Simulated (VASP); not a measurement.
# Si2Se (C2/m) in VASP: relaxation of cell and atoms with PBE

Aim: the relaxation of cell and atoms of Si2Se with PBE.

Everything below comes from runs of VASP 6.6.1. Logs are shortened: lines on timing, memory, paths and dates and some standing lists are left out, and cuts for length are marked.

## Step 1: The cell of the first run

Symmetry: C2/m, No. 12, monoclinic system. Conventional cell: a = 6.989 Å, b = 3.707 Å, c = 9.914 Å, α = 90.00°, β = 104.69°, γ = 90.00°. Si (site symmetry m) has 3 Si at 2.42 to 2.52 Å and 3 Se at 2.58 to 3.19 Å within 3.2 Å. Si (site symmetry m) has 3 Si at 2.34 to 2.41 Å and 1 Se at 2.37 Å within 3.1 Å. Se (site symmetry m) has 4 Si at 2.37 to 3.19 Å within 3.2 Å.

## Step 2: Relaxation of cell and atoms, PBE

INCAR

```
SYSTEM = Si2Se
PREC = Accurate ; ENCUT = 500
EDIFF = 1E-7 ; ISMEAR = 0
SIGMA = 0.1 ; LREAL = .False.
LASPH = .True. ; NELM = 120
ALGO = Normal ; ISIF = 3
LWAVE = .False. ; LCHARG = .False.
GGA = PE ; IBRION = 2
NSW = 100 ; EDIFFG = -0.01
GGA_COMPAT = .False. ; NELMIN = 4
```

KPOINTS

```
regular mesh
0
Gamma
  12 12 4
  0 0 0
```

POSCAR

```
Si2Se
1.0
    3.4942756651     -1.8534302776      0.0000000000
    3.4942756651      1.8534302776      0.0000000000
   -2.5146815440      0.0000000000      9.5899507140
Si Se
4 2
Direct
    0.3246751884      0.3246751884      0.4438392559
    0.3218101206      0.3218101206      0.9604105412
    0.6753248116      0.6753248116      0.5561607441
    0.6781898794      0.6781898794      0.0395894588
    0.8706424774      0.8706424774      0.2739916835
    0.1293575226      0.1293575226      0.7260083165
```

Potentials or basis: VASP PAW PBE potentials, release 64 (Si, Se).

The run is started by

```sh
cat potpaw_PBE.64/Si/POTCAR potpaw_PBE.64/Se/POTCAR > POTCAR
mpirun -np 1 vasp_std > vasp.out
```

OUTCAR:

```text
SYSTEM = Si2Se
   PREC = Accurate
   ENCUT = 500
   EDIFF = 1E-7
   ISMEAR = 0
   LREAL = .False.
   LASPH = .True.
   NELM = 120
   ISIF = 3
   GGA = PE
   IBRION = 2
   NSW = 100
   EDIFFG = -0.01
   NELMIN = 4

 ion  position               nearest neighbor table
   1  0.325  0.325  0.444-   3 2.42   3 2.52   3 2.52   5 2.58   5 2.58
   2  0.322  0.322  0.960-   4 2.34   4 2.34   6 2.37   4 2.41
   3  0.675  0.675  0.556-   1 2.42   1 2.52   1 2.52   6 2.58   6 2.58
   4  0.678  0.678  0.040-   2 2.34   2 2.34   5 2.37   2 2.41
   5  0.871  0.871  0.274-   4 2.37   1 2.58   1 2.58
   6  0.129  0.129  0.726-   2 2.37   3 2.58   3 2.58

  LATTYP: Found a base centered monoclinic cell.
 ALAT       =     6.9885513302
 B/A-ratio  =     0.5304190211
 C/A-ratio  =     1.4186302848
 COS(beta)  =    -0.2536451767

  Lattice vectors:

 A1 = (   3.4942756651,  -1.8534302776,   0.0000000000)
 A2 = (   3.4942756651,   1.8534302776,   0.0000000000)
 A3 = (  -2.5146815440,   0.0000000000,   9.5899507140)

Analysis of symmetry for initial positions (statically):
=====================================================================
 Subroutine PRICEL returns:
 Original cell was already a primitive cell.

 Routine SETGRP: Setting up the symmetry group for a
 base centered monoclinic supercell.

 Subroutine GETGRP returns: Found  4 space group operations
 (whereof  4 operations were pure point group operations)
 out of a pool of  4 trial point group operations.

The static configuration has the point symmetry C_2h.

Analysis of symmetry for dynamics (positions and initial velocities):
=====================================================================
 Subroutine PRICEL returns:
 Original cell was already a primitive cell.

 Routine SETGRP: Setting up the symmetry group for a
 base centered monoclinic supercell.

 Subroutine GETGRP returns: Found  4 space group operations
 (whereof  4 operations were pure point group operations)
 out of a pool of  4 trial point group operations.

The dynamic configuration has the point symmetry C_2h.

 Subroutine INISYM returns: Found  4 space group operations
 (whereof  4 operations are pure point group operations),
 and found     1 'primitive' translations

----------------------------------------------------------------------------------------

                                     Primitive cell

  volume of cell :     124.2166

  direct lattice vectors                    reciprocal lattice vectors
     3.494275665 -1.853430278  0.000000000     0.143091172 -0.269770062  0.037521437
     3.494275665  1.853430278  0.000000000     0.143091172  0.269770062  0.037521437
    -2.514681544  0.000000000  9.589950714     0.000000000  0.000000000  0.104275823

  length of vectors
     3.955397100  3.955397100  9.914170564     0.307666748  0.307666748  0.104275823

  position of ions in fractional coordinates (direct lattice)
     0.324675188  0.324675188  0.443839256
     0.321810121  0.321810121  0.960410541
     0.675324812  0.675324812  0.556160744
     0.678189879  0.678189879  0.039589459
     0.870642477  0.870642477  0.273991684
     0.129357523  0.129357523  0.726008316

  ion indices of the primitive-cell ions
   primitive index   ion index
                 1           1
                 2           2
                 3           3
                 4           4
                 5           5
                 6           6

----------------------------------------------------------------------------------------

 KPOINTS: regular mesh

Automatic generation of k-mesh.
 Grid dimensions read from file:
 generate k-points for:   12   12    4

 Generating k-lattice:

  Cartesian coordinates                     Fractional coordinates (reciprocal lattice)
     0.011924264 -0.022480838  0.003126786     0.083333333  0.000000000 -0.000000000
     0.011924264  0.022480838  0.003126786     0.000000000  0.083333333 -0.000000000
     0.000000000  0.000000000  0.026068956     0.000000000  0.000000000  0.250000000

  Length of vectors
     0.025638896  0.025638896  0.026068956

  Shift w.r.t. Gamma in fractional coordinates (k-lattice)
     0.000000000  0.000000000  0.000000000

 Subroutine IBZKPT returns following result:
 ===========================================

 Found    164 irreducible k-points:

 Following reciprocal coordinates:
            Coordinates               Weight
  0.000000  0.000000  0.000000      1.000000
  0.083333  0.000000  0.000000      4.000000
  0.166667  0.000000  0.000000      4.000000
  0.250000  0.000000  0.000000      4.000000
  0.333333  0.000000  0.000000      4.000000
  0.416667  0.000000  0.000000      4.000000
[... 16 lines left out ...]
  0.500000  0.166667  0.000000      4.000000
 -0.416667  0.166667 -0.000000      4.000000
 [... further k-points ...]
   k-points           NKPTS =    164   k-points in BZ     NKDIM =    164   number of bands    NBANDS=     18
   number of dos      NEDOS =    301   number of ions     NIONS =      6
   total plane-waves  NPLWV =  64800
   dimension x,y,z NGX =    30 NGY =   30 NGZ =   72
   dimension x,y,z NGXF=    60 NGYF=   60 NGZF=  144
   ions per type =               4   2
   NGX,Y,Z   is equivalent  to a cutoff of  12.61, 12.61, 12.07 a.u.
   NGXF,Y,Z  is equivalent  to a cutoff of  25.22, 25.22, 24.15 a.u.
 SYSTEM =  Si2Se
   PREC   = accura    normal or accurate (medium, high low for compatibility)
   ISTART =      0    job   : 0-new  1-cont  2-samecut
   ICHARG =      2    charge: 1-file 2-atom 10-const
   ISPIN  =      1    spin polarized calculation?
   LNONCOLLINEAR =      F non collinear calculations
   LSORBIT =      F    spin-orbit coupling
   LASPH  =      T    aspherical Exc in radial PAW
   ENCUT  =  500.0 eV  36.75 Ry    6.06 a.u.   7.21  7.21 18.08*2*pi/ulx,y,z
   NELM   =    120;   NELMIN=  4; NELMDL= -5     # of ELM steps
   EDIFF  = 0.1E-06   stopping-criterion for ELM
   LREAL  =      F    real-space projection
   EDIFFG = -.1E-01   stopping-criterion for IOM
   NSW    =    100    number of steps for IOM
   IBRION =      2    ionic relax: 0-MD 1-quasi-New 2-CG
   NFREE  =      1    steps in history (QN), initial steepest desc. (CG)
   ISIF   =      3    stress and relaxation
   ISYM   =      2    0-nonsym 1-usesym 2-fastsym
   POTIM  = 0.5000    time-step for ionic-motion
   TEBEG  =    0.0;   TEEND  =   0.0 temperature during run
   PSTRESS=    0.0 pullay stress
   NELECT =      28.0000    total number of electrons
   NUPDOWN=      -1.0000    fix difference up-down
   EMIN   =  10.00;   EMAX   =-10.00  energy-range for DOS
   EFERMI =   0.00;   METHOD = LEGACY
   ISMEAR =     0;   SIGMA  =   0.10  broadening in eV -4-tet -1-fermi 0-gaus
   EFERMI_NEDOS =   21; number of points for ismear=-14 and -15
   IALGO  =     38    algorithm
   IMIX   =      4    mixing-type and parameters
     AMIX     =   0.40;   BMIX     =  1.00
     AMIX_MAG =   1.60;   BMIX_MAG =  1.00
  volume/ion in A,a.u.               =      20.70       139.71
  Fermi-wavevector in a.u.,A,eV,Ry     =   0.996325  1.882781 13.506000  0.992663
  Thomas-Fermi vector in A             =   2.128405
   LORBIT       =      0    0 simple, 1 ext, 2 COOP (PROOUT), +10 PAW based schemes
   GGA     = PE    functional components
   LHFCALC =     F    Hartree Fock is set to
   AEXX    =    0.0000 exact exchange contribution
   IVDW    =     0    specifies the selected vdW correction
   LEPSILON=     F    determine dielectric tensor
   LRPA    =     F    only Hartree local field effects (RPA)
 conjugate gradient relaxation of ions
 non-spin polarized calculation
 Gauss-broadening in eV      SIGMA  =   0.10
  energy-cutoff  :      500.00
  volume of cell :      124.22
 maximum number of plane-waves:      3188
 NGX is ok and might be reduce to    30
   NGX = 15   NGY = 15   NGZ = 37

--------------------------------------- Ionic step        1  -------------------------------------------

 number of electron      28.0000003 magnetization

 Free energy of the ion-electron system (eV)
  ---------------------------------------------------
  ext. energy  EPLUGINS =         0.00000000
  ---------------------------------------------------
  free energy    TOTEN  =       -28.38673250 eV

  energy without entropy =      -28.37885649  energy(sigma->0) =      -28.38279449

------------------------ aborting loop because EDIFF is reached ----------------------------------------

  FORCE on cell =-STRESS in cart. coord.  units (eV):
  Direction    XX          YY          ZZ          XY          YZ          ZX
  --------------------------------------------------------------------------------------
  -------------------------------------------------------------------------------------
  Total       -0.0874677      0.4018307      0.0738632      0.0000000      0.0000000     -0.0053225
  in kB       -1.1281802      5.1829134      0.9527064      0.0000000      0.0000000     -0.0686511
  external PRESSURE =       1.6691465 kB  Pullay stress =       0.0000000 kB
[... 185 lines left out ...]
  energy  without entropy=      -28.3804108661  energy(sigma->0) =      -28.38407953

--------------------------------------- Ionic step        6  -------------------------------------------

 number of electron      28.0000003 magnetization

 Free energy of the ion-electron system (eV)
  ---------------------------------------------------
  ext. energy  EPLUGINS =         0.00000000
  ---------------------------------------------------
  free energy    TOTEN  =       -28.38778771 eV

  energy without entropy =      -28.38048668  energy(sigma->0) =      -28.38413720

 E-fermi :   6.0657     XC(G=0):  -9.6346

 val. band max:        6.0584629621   @ k =   0.0000   0.0000   0.5000
 cond. band min:       6.0804988443   @ k =  -0.3333   0.0833   0.5000
 fundamental gap:      0.0220358822
 Fermi energy:         6.0656836786

 k-point     1 :       0.0000    0.0000    0.0000
  band No.  band energies     occupation
      1      -8.9990      2.00000
      2      -8.4500      2.00000
      3      -5.8495      2.00000
      4      -3.5298      2.00000
      5      -1.1026      2.00000
      6       3.0325      2.00000
[... 10 lines left out ...]
     17       7.4146      0.00000
     18       7.6453      0.00000
[... 466 lines left out ...]
      2      -7.7367      2.00000
      3      -3.2730      2.00000
      4      -2.9980      2.00000
      5      -2.2702      2.00000
      6      -1.6121      2.00000
[... 10 lines left out ...]
     17       7.8447      0.00000
     18       8.3810      0.00000

 [... further k-points ...]
[... 5 lines left out ...]
  --------------------------------------------------------------------------------------
  -------------------------------------------------------------------------------------
  Total       -0.0086656     -0.0030251     -0.0002884      0.0000000      0.0000000     -0.0038083
  in kB       -0.1115609     -0.0389454     -0.0037128      0.0000000      0.0000000     -0.0490278
  external PRESSURE =      -0.0514063 kB  Pullay stress =       0.0000000 kB
[... 21 lines left out ...]
  FREE ENERGIE OF THE ION-ELECTRON SYSTEM (eV)
  ---------------------------------------------------
  free  energy   TOTEN  =       -28.3877877111 eV

  energy  without entropy=      -28.3804866823  energy(sigma->0) =      -28.38413720

 reached required accuracy - stopping structural energy minimisation
```

It took 8.3 min on 1 thread of Intel Xeon 6975P-C (Granite Rapids), shared host; peak memory 0.48 GiB.

Results:

- Free energy: -28.3878 eV
- Relaxed volume: 20.74 Å³/atom
- Relaxed cell: a = 3.951 Å, b = 3.951 Å, c = 9.910 Å, α = 102.84°, β = 102.84°, γ = 56.22°
- Space group after relaxing (to 0.1 Å): C2/m (No. 12)
- Energy gained by relaxing: 0.2 meV/atom
- Ionic steps: 6
- Pressure after relaxing: 0.0 GPa
- Largest force after relaxing: 0.008 eV/Å
- Band gap on the k mesh: zero (bands 14 and 15 overlap by 0.53 eV)

Forces on the atoms (eV/Å):
```
Si  -0.002  0.000  0.004
Si   0.001  0.000 -0.003
Si   0.002  0.000 -0.004
Si  -0.001  0.000  0.003
Se   0.007  0.000 -0.004
Se  -0.007  0.000  0.004
```

Step by step:
```
step  energy change (eV)  largest force (eV/Å)  pressure (GPa)  volume (Å³)
   1              0.0000                0.0313            0.17       124.22
   2             -0.0007                0.0490           -0.08       124.60
   3             -0.0007                0.0442           -0.07       124.58
   4             -0.0010                0.0166           -0.03       124.53
   5             -0.0010                0.0152           -0.02       124.50
   6             -0.0011                0.0080           -0.01       124.45
```

Final structure:
```cif
data_structure
_symmetry_space_group_name_H-M 'P 1'
_symmetry_Int_Tables_number 1
_cell_length_a 3.9513
_cell_length_b 3.9513
_cell_length_c 9.9096
_cell_angle_alpha 102.841
_cell_angle_beta 102.841
_cell_angle_gamma 56.224
_cell_volume 124.45
loop_
_atom_site_label
_atom_site_type_symbol
_atom_site_fract_x
_atom_site_fract_y
_atom_site_fract_z
_atom_site_occupancy
Si1 Si 0.32433 0.32433 0.44383 1
Si2 Si 0.32153 0.32153 0.96026 1
Si3 Si 0.67567 0.67567 0.55617 1
Si4 Si 0.67847 0.67847 0.03974 1
Se1 Se 0.87090 0.87090 0.27404 1
Se2 Se 0.12910 0.12910 0.72596 1
```

The gap in the log of VASP goes by the Fermi energy; the results here count the filled bands.